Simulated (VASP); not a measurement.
# Ca4Au (I-43m) in VASP: further runs

Ca4Au is run at these levels: PBE; tasks: single point, relaxation of cell and atoms.

All numbers are computed with VASP 6.6.1; they aren't measurements. Logs are shortened: lines on timing, memory, paths and dates and some standing lists are left out, and cuts for length are marked.

## 1. The cell of the first run

It takes space group I-43m (No. 217, cubic). Conventional cell: a = 6.432 Å, b = 6.432 Å, c = 6.432 Å, α = 90.00°, β = 90.00°, γ = 90.00°. Ca (site symmetry 3m) has 1 Au at 2.06 Å within 2.7 Å. Within 2.7 Å of Au (site symmetry -43m) lie 4 Ca at 2.06 Å.

The cell was generated, and may not be a known phase.

## 2. Single point, PBE

File INCAR:

```
SYSTEM = Ca4Au
  PREC = Accurate
  ENCUT = 520
  EDIFF = 1E-7
  ISMEAR = 0
  SIGMA = 0.1
  LREAL = .False.
  LASPH = .True.
  NELM = 60
  ALGO = Fast
  ISIF = 2
  LWAVE = .False.
  LCHARG = .True.
  GGA = PE
  LELF = .True.
  LVHAR = .True.
  NBANDS = 34
```

File KPOINTS:

```
regular mesh
0
Gamma
  4 4 4
  0 0 0
```

File POSCAR:

```
Ca4Au
1.0
   -3.2158970300      3.2158970300      3.2158970300
    3.2158970300     -3.2158970300      3.2158970300
    3.2158970300      3.2158970300     -3.2158970300
Ca Au
4 1
Direct
    0.0000000000      0.6305807800      0.0000000000
    0.3694192200      0.3694192200      0.3694192200
    0.0000000000      0.0000000000      0.6305807800
    0.6305807800      0.0000000000      0.0000000000
    0.0000000000      0.0000000000      0.0000000000
```

Potentials or basis: VASP PAW PBE potentials, release 64 (Ca_sv, Au).

Run with:

```bash
> cat potpaw_PBE.64/Ca_sv/POTCAR potpaw_PBE.64/Au/POTCAR > POTCAR
> mpirun -np 1 vasp_std > vasp.out
```

OUTCAR:

```text
SYSTEM = Ca4Au
   PREC = Accurate
   ENCUT = 520
   EDIFF = 1E-7
   ISMEAR = 0
   LREAL = .False.
   LASPH = .True.
   NELM = 60
   ISIF = 2
   GGA = PE

 ion  position               nearest neighbor table
   1  0.000  0.631  0.000-   5 2.06
   2  0.369  0.369  0.369-   5 2.06
   3  0.000  0.000  0.631-   5 2.06
   4  0.631  0.000  0.000-   5 2.06
   5  0.000  0.000  0.000-   1 2.06   2 2.06   3 2.06   4 2.06

  LATTYP: Found a body centered cubic cell.
 ALAT       =     6.4317940600

  Lattice vectors:

 A1 = (  -3.2158970300,   3.2158970300,   3.2158970300)
 A2 = (   3.2158970300,  -3.2158970300,   3.2158970300)
 A3 = (   3.2158970300,   3.2158970300,  -3.2158970300)

Analysis of symmetry for initial positions (statically):
=====================================================================
 Subroutine PRICEL returns:
 Original cell was already a primitive cell.

 Routine SETGRP: Setting up the symmetry group for a
 body centered cubic supercell.

 Subroutine GETGRP returns: Found 24 space group operations
 (whereof 24 operations were pure point group operations)
 out of a pool of 48 trial point group operations.

The static configuration has the point symmetry T_d .

Analysis of symmetry for dynamics (positions and initial velocities):
=====================================================================
 Subroutine PRICEL returns:
 Original cell was already a primitive cell.

 Routine SETGRP: Setting up the symmetry group for a
 body centered cubic supercell.

 Subroutine GETGRP returns: Found 24 space group operations
 (whereof 24 operations were pure point group operations)
 out of a pool of 48 trial point group operations.

The dynamic configuration has the point symmetry T_d .

 Subroutine INISYM returns: Found 24 space group operations
 (whereof 24 operations are pure point group operations),
 and found     1 'primitive' translations

----------------------------------------------------------------------------------------

                                     Primitive cell

  volume of cell :     133.0351

  direct lattice vectors                    reciprocal lattice vectors
    -3.215897030  3.215897030  3.215897030     0.000000000  0.155477615  0.155477615
     3.215897030 -3.215897030  3.215897030     0.155477615  0.000000000  0.155477615
     3.215897030  3.215897030 -3.215897030     0.155477615  0.155477615  0.000000000

  length of vectors
     5.570097048  5.570097048  5.570097048     0.219878552  0.219878552  0.219878552

  position of ions in fractional coordinates (direct lattice)
     0.000000000  0.630580780  0.000000000
     0.369419220  0.369419220  0.369419220
     0.000000000  0.000000000  0.630580780
     0.630580780  0.000000000  0.000000000
     0.000000000  0.000000000  0.000000000

  ion indices of the primitive-cell ions
   primitive index   ion index
                 1           1
                 2           2
                 3           3
                 4           4
                 5           5

----------------------------------------------------------------------------------------

 KPOINTS: regular mesh

Automatic generation of k-mesh.
 Grid dimensions read from file:
 generate k-points for:    4    4    4

 Generating k-lattice:

  Cartesian coordinates                     Fractional coordinates (reciprocal lattice)
     0.000000000  0.038869404  0.038869404     0.250000000  0.000000000  0.000000000
     0.038869404  0.000000000  0.038869404     0.000000000  0.250000000  0.000000000
     0.038869404  0.038869404  0.000000000     0.000000000  0.000000000  0.250000000

  Length of vectors
     0.054969638  0.054969638  0.054969638

  Shift w.r.t. Gamma in fractional coordinates (k-lattice)
     0.000000000  0.000000000  0.000000000

 Subroutine IBZKPT returns following result:
 ===========================================

 Found      8 irreducible k-points:

 Following reciprocal coordinates:
            Coordinates               Weight
  0.000000  0.000000  0.000000      1.000000
  0.250000  0.000000  0.000000     12.000000
  0.500000  0.000000  0.000000      6.000000
  0.250000  0.250000  0.000000     24.000000
  0.250000  0.250000  0.250000      2.000000
 -0.250000  0.250000  0.250000      6.000000
  0.500000  0.500000  0.250000     12.000000
  0.500000  0.500000  0.500000      1.000000
   k-points           NKPTS =      8   k-points in BZ     NKDIM =      8   number of bands    NBANDS=     34
   number of dos      NEDOS =    301   number of ions     NIONS =      5
   total plane-waves  NPLWV =  74088
   dimension x,y,z NGX =    42 NGY =   42 NGZ =   42
   dimension x,y,z NGXF=    84 NGYF=   84 NGZF=   84
   ions per type =               4   1
   NGX,Y,Z   is equivalent  to a cutoff of  12.54, 12.54, 12.54 a.u.
   NGXF,Y,Z  is equivalent  to a cutoff of  25.07, 25.07, 25.07 a.u.
 SYSTEM =  Ca4Au
   PREC   = accura    normal or accurate (medium, high low for compatibility)
   ISTART =      0    job   : 0-new  1-cont  2-samecut
   ICHARG =      2    charge: 1-file 2-atom 10-const
   ISPIN  =      1    spin polarized calculation?
   LNONCOLLINEAR =      F non collinear calculations
   LSORBIT =      F    spin-orbit coupling
   LASPH  =      T    aspherical Exc in radial PAW
   ENCUT  =  520.0 eV  38.22 Ry    6.18 a.u.  10.36 10.36 10.36*2*pi/ulx,y,z
   NELM   =     60;   NELMIN=  2; NELMDL= -5     # of ELM steps
   EDIFF  = 0.1E-06   stopping-criterion for ELM
   LREAL  =      F    real-space projection
   EDIFFG = 0.1E-05   stopping-criterion for IOM
   NSW    =      0    number of steps for IOM
   IBRION =     -1    ionic relax: 0-MD 1-quasi-New 2-CG
   NFREE  =      0    steps in history (QN), initial steepest desc. (CG)
   ISIF   =      2    stress and relaxation
   ISYM   =      2    0-nonsym 1-usesym 2-fastsym
   POTIM  = 0.5000    time-step for ionic-motion
   TEBEG  =    0.0;   TEEND  =   0.0 temperature during run
   PSTRESS=    0.0 pullay stress
   NELECT =      51.0000    total number of electrons
   NUPDOWN=      -1.0000    fix difference up-down
   EMIN   =  10.00;   EMAX   =-10.00  energy-range for DOS
   EFERMI =   0.00;   METHOD = LEGACY
   ISMEAR =     0;   SIGMA  =   0.10  broadening in eV -4-tet -1-fermi 0-gaus
   EFERMI_NEDOS =   21; number of points for ismear=-14 and -15
   IALGO  =     68    algorithm
   IMIX   =      4    mixing-type and parameters
     AMIX     =   0.40;   BMIX     =  1.00
     AMIX_MAG =   1.60;   BMIX_MAG =  1.00
  volume/ion in A,a.u.               =      26.61       179.55
  Fermi-wavevector in a.u.,A,eV,Ry     =   1.189258  2.247372 19.243191  1.414335
  Thomas-Fermi vector in A             =   2.325369
   LORBIT       =      0    0 simple, 1 ext, 2 COOP (PROOUT), +10 PAW based schemes
   GGA     = PE    functional components
   LHFCALC =     F    Hartree Fock is set to
   AEXX    =    0.0000 exact exchange contribution
   IVDW    =     0    specifies the selected vdW correction
   LEPSILON=     F    determine dielectric tensor
   LRPA    =     F    only Hartree local field effects (RPA)
 non-spin polarized calculation
 RMM-DIIS sequential band-by-band and
 Gauss-broadening in eV      SIGMA  =   0.10
  energy-cutoff  :      520.00
  volume of cell :      133.04
 maximum number of plane-waves:      3604
 NGX is ok and might be reduce to    42

 number of electron      50.9999997 magnetization

 Free energy of the ion-electron system (eV)
  ---------------------------------------------------
  ext. energy  EPLUGINS =         0.00000000
  ---------------------------------------------------
  free energy    TOTEN  =         3.41967916 eV

  energy without entropy =        3.46610342  energy(sigma->0) =        3.44289129

 E-fermi :   4.5038     XC(G=0):  -9.1936

 val. band max:        4.4248164753   @ k =   0.5000   0.5000   0.2500
 cond. band min:       4.5059449242   @ k =   0.5000   0.0000   0.0000
 fundamental gap:      0.0811284489
 Fermi energy:         4.5037896261

 k-point     1 :       0.0000    0.0000    0.0000
  band No.  band energies     occupation
      1     -36.9443      2.00000
      2     -36.8231      2.00000
      3     -36.8231      2.00000
      4     -36.8231      2.00000
      5     -18.7840      2.00000
      6     -18.6375      2.00000
[... 26 lines left out ...]
     33       6.6664      0.00000
     34       6.6698      0.00000

 k-point     2 :       0.2500    0.0000    0.0000
  band No.  band energies     occupation
      1     -36.9289      2.00000
      2     -36.8321      2.00000
      3     -36.8281      2.00000
      4     -36.8233      2.00000
      5     -18.8683      2.00000
      6     -18.6372      2.00000
[... 26 lines left out ...]
     33       7.2899      0.00000
     34       7.6151      0.00000

 k-point     3 :       0.5000    0.0000    0.0000
  band No.  band energies     occupation
      1     -36.9081      2.00000
      2     -36.8470      2.00000
      3     -36.8325      2.00000
      4     -36.8234      2.00000
      5     -18.9276      2.00000
      6     -18.6368      2.00000
[... 26 lines left out ...]
     33       7.0187      0.00000
     34       7.6475      0.00000

 k-point     4 :       0.2500    0.2500    0.0000
  band No.  band energies     occupation
      1     -36.9090      2.00000
      2     -36.8417      2.00000
      3     -36.8351      2.00000
      4     -36.8252      2.00000
      5     -18.9234      2.00000
      6     -18.6341      2.00000
[... 26 lines left out ...]
     33       7.2672      0.00000
     34       7.6188      0.00000

 k-point     5 :       0.2500    0.2500    0.2500
  band No.  band energies     occupation
      1     -36.9054      2.00000
      2     -36.8353      2.00000
      3     -36.8353      2.00000
      4     -36.8353      2.00000
      5     -18.9064      2.00000
      6     -18.6330      2.00000
[... 26 lines left out ...]
     33       7.6370      0.00000
     34       7.6506      0.00000

 k-point     6 :      -0.2500    0.2500    0.2500
  band No.  band energies     occupation
      1     -36.9139      2.00000
      2     -36.8349      2.00000
      3     -36.8349      2.00000
      4     -36.8272      2.00000
      5     -18.9308      2.00000
      6     -18.6349      2.00000
[... 26 lines left out ...]
     33       6.8510      0.00000
     34       7.2130      0.00000

 k-point     7 :       0.5000    0.5000    0.2500
  band No.  band energies     occupation
      1     -36.8930      2.00000
      2     -36.8468      2.00000
      3     -36.8403      2.00000
      4     -36.8293      2.00000
      5     -18.9817      2.00000
      6     -18.6347      2.00000
[... 26 lines left out ...]
     33       6.8142      0.00000
     34       6.9390      0.00000

 k-point     8 :       0.5000    0.5000    0.5000
  band No.  band energies     occupation
      1     -36.8681      2.00000
      2     -36.8466      2.00000
      3     -36.8466      2.00000
      4     -36.8466      2.00000
      5     -19.0284      2.00000
      6     -18.6344      2.00000
[... 26 lines left out ...]
     33       6.9414      0.00000
     34       7.0474      0.00000

------------------------ aborting loop because EDIFF is reached ----------------------------------------

  FORCE on cell =-STRESS in cart. coord.  units (eV):
  Direction    XX          YY          ZZ          XY          YZ          ZX
  --------------------------------------------------------------------------------------
  -------------------------------------------------------------------------------------
  Total       42.6049018     42.6049018     42.6049018      0.0000000     -0.0000000     -0.0000000
  in kB      513.1020575    513.1020575    513.1020575      0.0000000     -0.0000000     -0.0000000
  external PRESSURE =     513.1020575 kB  Pullay stress =       0.0000000 kB

 VOLUME and BASIS-vectors are now :
 -----------------------------------------------------------------------------
  energy-cutoff  :      520.00
  volume of cell :      133.04
      direct lattice vectors                 reciprocal lattice vectors
    -3.215897030  3.215897030  3.215897030     0.000000000  0.155477615  0.155477615
     3.215897030 -3.215897030  3.215897030     0.155477615  0.000000000  0.155477615
     3.215897030  3.215897030 -3.215897030     0.155477615  0.155477615  0.000000000

 POSITION                                       TOTAL-FORCE (eV/Angst)
 -----------------------------------------------------------------------------------
      2.02788     -2.02788      2.02788        -8.281414      8.281414     -8.281414
      1.18801      1.18801      1.18801         8.281414      8.281414      8.281414
      2.02788      2.02788     -2.02788        -8.281414     -8.281414      8.281414
     -2.02788      2.02788      2.02788         8.281414     -8.281414     -8.281414
      0.00000      0.00000      0.00000         0.000000      0.000000      0.000000
 -----------------------------------------------------------------------------------
    total drift:                               -0.000000     -0.000000     -0.000000

  FREE ENERGIE OF THE ION-ELECTRON SYSTEM (eV)
  ---------------------------------------------------
  free  energy   TOTEN  =         3.4196791565 eV

  energy  without entropy=        3.4661034178  energy(sigma->0) =        3.44289129
```

Run time: 2 min. Hardware: 1 thread of Intel Xeon 8259CL, shared host; peak memory 0.27 GiB.

What came out:

```yaml
Free_energy: 3.4197 eV
Pressure: 51.3 GPa
Largest_force: 14.344 eV/Å
Band_gap_on_the_k_mesh: zero (an odd number of electrons rules out a gap without spin polarisation)
```

Forces in eV/Å, atoms in the order of the input:
```
Ca  -8.281  8.281 -8.281
Ca   8.281  8.281  8.281
Ca  -8.281 -8.281  8.281
Ca   8.281 -8.281 -8.281
Au   0.000  0.000  0.000
```

Levels at points of the mesh, in eV from the Fermi level:
```
           k point  band 22  band 23  band 24  band 25  band 26  band 27  band 28  band 29
(0.00, 0.00, 0.00)    -5.87    -1.63     0.40     0.40     1.24     1.24     1.24     1.86
(0.50, 0.00, 0.00)    -4.50    -2.36    -1.12    -0.56     0.00     0.08     1.12     1.31
(0.50, 0.50, 0.50)    -3.38    -1.60    -1.60    -1.60    -0.37    -0.37     0.50     1.00
```

Caveat: the cell stands under pressure; spin-orbit coupling is left out, which moves the levels of the heavy elements; forces of over 1 eV/Å act on the atoms, so gaps and moduli don't describe the material at rest.

## 3. Relaxation of cell and atoms, PBE

File INCAR:

```
PREC = Accurate
ENCUT = 600
EDIFF = 1E-7
ISMEAR = 0
SIGMA = 0.1
LREAL = F
LASPH = T
NELM = 80
ALGO = Normal
ISIF = 3
LWAVE = F
LCHARG = F
GGA = PE
IBRION = 2
NSW = 90
EDIFFG = -0.04
```

File KPOINTS:

```
regular mesh
0
Gamma
  4 4 4
```

POSCAR is that of step 2.

Potentials or basis: VASP PAW PBE potentials, release 64 (Ca_sv, Au).

Run with:

```bash
> cat potpaw_PBE.64/Ca_sv/POTCAR potpaw_PBE.64/Au/POTCAR > POTCAR
> mpirun -np 1 vasp_std > vasp.out
```

Run time: 20 min. Hardware: 1 thread of Intel Xeon 8259CL, shared host; peak memory 0.36 GiB.

It converged, with:

```
Free energy                           : -11.8391 eV
Relaxed volume                        : 36.65 Å³/atom
Relaxed cell                          : a = 6.197 Å, b = 6.197 Å, c = 6.197 Å, α = 109.47°, β = 109.47°, γ = 109.47°
Space group after relaxing (to 0.1 Å) : Im-3m (No. 229)
Energy gained by relaxing             : 3051.6 meV/atom
Ionic steps                           : 21
Pressure after relaxing               : 0.0 GPa
Largest force after relaxing          : 0.027 eV/Å
Band gap on the k mesh                : zero (an odd number of electrons rules out a gap without spin polarisation)
```

Forces in eV/Å, atoms in the order of the input:
```
Ca  -0.015  0.015 -0.015
Ca   0.015  0.015  0.015
Ca  -0.015 -0.015  0.015
Ca   0.015 -0.015 -0.015
Au   0.000  0.000  0.000
```

The path:
```
step  energy change (eV)  largest force (eV/Å)  pressure (GPa)  volume (Å³)
   1              0.0000               14.3440           51.34       133.04
   2            -11.2199                0.0507           -3.62       373.97
   3            -14.7982                0.0902           -2.01       225.33
   4            -14.8360                0.1441           -1.72       221.66
   5            -14.8845                0.3925           -0.44       209.05
   6            -14.8866                0.3510           -0.65       210.81
   7            -14.9235                0.3746           -0.41       206.56
   8            -15.0002                0.4449            0.45       194.16
   9            -14.9644                0.5712            2.93       170.86
  10            -15.0156                0.5064            1.27       184.98
  11            -15.0384                0.4771            1.20       184.40
  12            -15.0987                0.3961            1.05       182.68
  13            -15.1852                0.2517            0.92       179.26
  14            -15.2058                0.0607            1.58       172.54
  15            -15.2250                0.0926            1.12       175.52
  16            -15.2485                0.0823            0.35       181.05
  17            -15.2509                0.0769            0.03       183.66
  18            -15.2509                0.0772            0.05       183.50
  19            -15.2520                0.0722            0.04       183.47
  20            -15.2547                0.0569            0.03       183.39
  21            -15.2582                0.0266            0.03       183.23
```

Final structure:
```
Ca Au
1.0
    -3.57806    3.57806    3.57806
     3.57806   -3.57806    3.57806
     3.57806    3.57806   -3.57806
Ca Au
4 1
Direct
  0.00000 0.50298 0.00000
  0.49702 0.49702 0.49702
  0.00000 0.00000 0.50298
  0.50298 0.00000 0.00000
  0.00000 0.00000 0.00000
```

Levels at points of the mesh, in eV from the Fermi level:
| k point | band 22 | band 23 | band 24 | band 25 | band 26 | band 27 | band 28 | band 29 |
| --- | --- | --- | --- | --- | --- | --- | --- | --- |
| (0.00, 0.00, 0.00) | -4.66 | -1.88 | -0.04 | -0.04 | 0.99 | 0.99 | 0.99 | 1.23 |
| (0.50, 0.00, 0.00) | -4.40 | -2.48 | -0.81 | -0.46 | -0.42 | 0.57 | 0.72 | 1.03 |
| (0.50, 0.50, 0.50) | -3.95 | -1.71 | -1.71 | -1.71 | -0.33 | -0.33 | 0.45 | 0.45 |

Caveat: the volume moved by over 15 % at a fixed basis, so the end points are rough; spin-orbit coupling is left out, which moves the levels of the heavy elements.

The gap in the log of VASP goes by the Fermi energy; the results here count the filled bands.